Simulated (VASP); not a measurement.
# Cu (Im-3m) in VASP: a series of runs, part 2 of 2

VASP 6.6.1. Earlier steps stand in the parts before.

**3. Single point, PBEsol**

Contents of INCAR:

```
SYSTEM = Cu
PREC     = Accurate       ! precision mode
ENCUT    = 600            ! plane-wave cutoff, eV
EDIFF    = 1E-6           ! SCF threshold, eV
ISMEAR   = -1             ! smearing method
SIGMA    = 0.05           ! smearing width, eV
LREAL    = .FALSE.        ! projectors in reciprocal space
LASPH    = .TRUE.         ! aspherical terms in the spheres
NELM     = 120            ! most SCF steps
ALGO     = Normal         ! electronic algorithm
ISIF     = 2              ! what is computed and relaxed
LWAVE    = .FALSE.        ! write WAVECAR
LCHARG   = .FALSE.        ! write CHGCAR
GGA      = PS             ! functional
NBANDS   = 12             ! bands
GGA_COMPAT= .FALSE.
```

Contents of KPOINTS:

```
regular mesh
0
G
  22 22 22
  0 0 0
```

Contents of POSCAR:

```
Cu
1.0
   -1.2432217787      1.2432217787      1.2432217787
    1.2432217787     -1.2432217787      1.2432217787
    1.2432217787      1.2432217787     -1.2432217787
Cu
1
Direct
    0.0000000000      0.0000000000      0.0000000000
```

Potentials or basis: VASP PAW PBE potentials, release 64 (Cu).

Command:

```
$ cat potpaw_PBE.64/Cu/POTCAR > POTCAR
$ mpirun -np 1 vasp_std > vasp.out
```

OUTCAR:

```text
SYSTEM = Cu
   PREC = Accurate
   ENCUT = 600
   EDIFF = 1E-6
   ISMEAR = -1
   LREAL = .FALSE.
   LASPH = .TRUE.
   NELM = 120
   ISIF = 2
   GGA = PS

 ion  position               nearest neighbor table
   1  0.000  0.000  0.000-

  LATTYP: Found a body centered cubic cell.
 ALAT       =     2.4864435574

  Lattice vectors:

 A1 = (  -1.2432217787,   1.2432217787,   1.2432217787)
 A2 = (   1.2432217787,  -1.2432217787,   1.2432217787)
 A3 = (   1.2432217787,   1.2432217787,  -1.2432217787)

Analysis of symmetry for initial positions (statically):
=====================================================================
 Subroutine PRICEL returns:
 Original cell was already a primitive cell.

 Routine SETGRP: Setting up the symmetry group for a
 body centered cubic supercell.

 Subroutine GETGRP returns: Found 48 space group operations
 (whereof 48 operations were pure point group operations)
 out of a pool of 48 trial point group operations.

The static configuration has the point symmetry O_h .

Analysis of symmetry for dynamics (positions and initial velocities):
[... 165 lines left out ...]
  band No.  band energies     occupation
      1       0.9305      2.00000
      2       9.2222      2.00000
      3       9.2222      2.00000
      4       9.2222      2.00000
      5      11.1272      2.00000
      6      11.1272      2.00000
      7      43.1758      0.00000
      8      43.1758      0.00000
      9      43.1758      0.00000
     10      50.3724      0.00000
     11      50.3724      0.00000
     12      53.3171      0.00000
[... 331 lines left out ...]
 k-point    24 :       0.1364    0.0909    0.0000
  band No.  band energies     occupation
      1       2.8952      2.00000
      2       8.7997      2.00000
      3       8.9384      2.00000
      4      10.3100      2.00000
      5      10.7542      2.00000
      6      11.2325      2.00000
      7      35.9093      0.00000
      8      38.1335      0.00000
      9      43.4691      0.00000
     10      43.9722      0.00000
     11      48.8922      0.00000
     12      50.7802      0.00000

 [... further k-points ...]

------------------------ aborting loop because EDIFF is reached ----------------------------------------

  FORCE on cell =-STRESS in cart. coord.  units (eV):
  Direction    XX          YY          ZZ          XY          YZ          ZX
  --------------------------------------------------------------------------------------
  -------------------------------------------------------------------------------------
  Total        8.2270365      8.2270365      8.2270365      0.0000000      0.0000000     -0.0000000
  in kB     1714.9370704   1714.9370704   1714.9370704      0.0000000      0.0000000     -0.0000000
  external PRESSURE =    1714.9370704 kB  Pullay stress =       0.0000000 kB

 VOLUME and BASIS-vectors are now :
 -----------------------------------------------------------------------------
  energy-cutoff  :      600.00
  volume of cell :        7.69
      direct lattice vectors                 reciprocal lattice vectors
    -1.243221779  1.243221779  1.243221779     0.000000000  0.402180857  0.402180857
     1.243221779 -1.243221779  1.243221779     0.402180857  0.000000000  0.402180857
     1.243221779  1.243221779 -1.243221779     0.402180857  0.402180857  0.000000000

 POSITION                                       TOTAL-FORCE (eV/Angst)
 -----------------------------------------------------------------------------------
      0.00000      0.00000      0.00000        -0.000000     -0.000000     -0.000000
 -----------------------------------------------------------------------------------
    total drift:                                0.000000      0.000000      0.000000

  FREE ENERGIE OF THE ION-ELECTRON SYSTEM (eV)
  ---------------------------------------------------
  free  energy   TOTEN  =        -2.9208487936 eV

  energy  without entropy=       -2.9189724988  energy(sigma->0) =       -2.91991065
```

OSZICAR:

```text
N       E                     dE             d eps       ncg     rms          rms(c)
DAV:   1     0.433327900494E+02    0.43333E+02   -0.58725E+03  9272   0.195E+03
DAV:   2    -0.267288095304E+01   -0.46006E+02   -0.42588E+02  8156   0.237E+02
DAV:   3    -0.394499665835E+01   -0.12721E+01   -0.12678E+01  8964   0.411E+01
DAV:   4    -0.395098822726E+01   -0.59916E-02   -0.59907E-02  8724   0.254E+00
DAV:   5    -0.395102493898E+01   -0.36712E-04   -0.36711E-04  9116   0.198E-01    0.802E+00
DAV:   6    -0.306391858351E+01    0.88711E+00   -0.72916E+00  9136   0.602E+01    0.927E-01
DAV:   7    -0.295558777842E+01    0.10833E+00   -0.46337E-01  9308   0.154E+01    0.959E-01
DAV:   8    -0.292084304427E+01    0.34745E-01   -0.21579E-02 10812   0.200E+00    0.307E-02
DAV:   9    -0.292083398684E+01    0.90574E-05   -0.21101E-04 11428   0.185E-01    0.221E-02
DAV:  10    -0.292085084070E+01   -0.16854E-04   -0.56485E-06  9048   0.431E-02    0.538E-03
DAV:  11    -0.292084876167E+01    0.20790E-05   -0.14376E-06  5736   0.161E-02    0.591E-04
DAV:  12    -0.292084879362E+01   -0.31944E-07   -0.26337E-08  4324   0.281E-03
   1 F= -.29208488E+01 E0= -.29199106E+01  d E =-.187629E-02
```

stdout:

```text
POSCAR found type information on POSCAR Cu
 POSCAR found :  1 types and       1 ions
 scaLAPACK will be used
 -----------------------------------------------------------------------------
|                                                                             |
|                                                                             |
|     You enforced a specific xc type in the INCAR file but a different       |
|     I HOPE YOU KNOW WHAT YOU ARE DOING!                                     |
|                                                                             |
 -----------------------------------------------------------------------------

 LDA part: xc-table for (Slater+PW92), standard interpolation
 POSCAR, INCAR and KPOINTS ok, starting setup
 FFT: planning ... GRIDC
 FFT: planning ... GRID_SOFT
 FFT: planning ... GRID
 WAVECAR not read
 entering main loop
```

It took 44 s on 1 thread of Intel Xeon 8481C, shared host; peak memory 0.15 GiB.

What came out:

* Free energy: -2.9208 eV
* Pressure: 171.5 GPa
* Band gap on the k mesh: zero (an odd number of electrons rules out a gap without spin polarisation)

Caveat: the cell stands under pressure; the PAW data sets were made with another functional, which shifts forces and pressure a little.
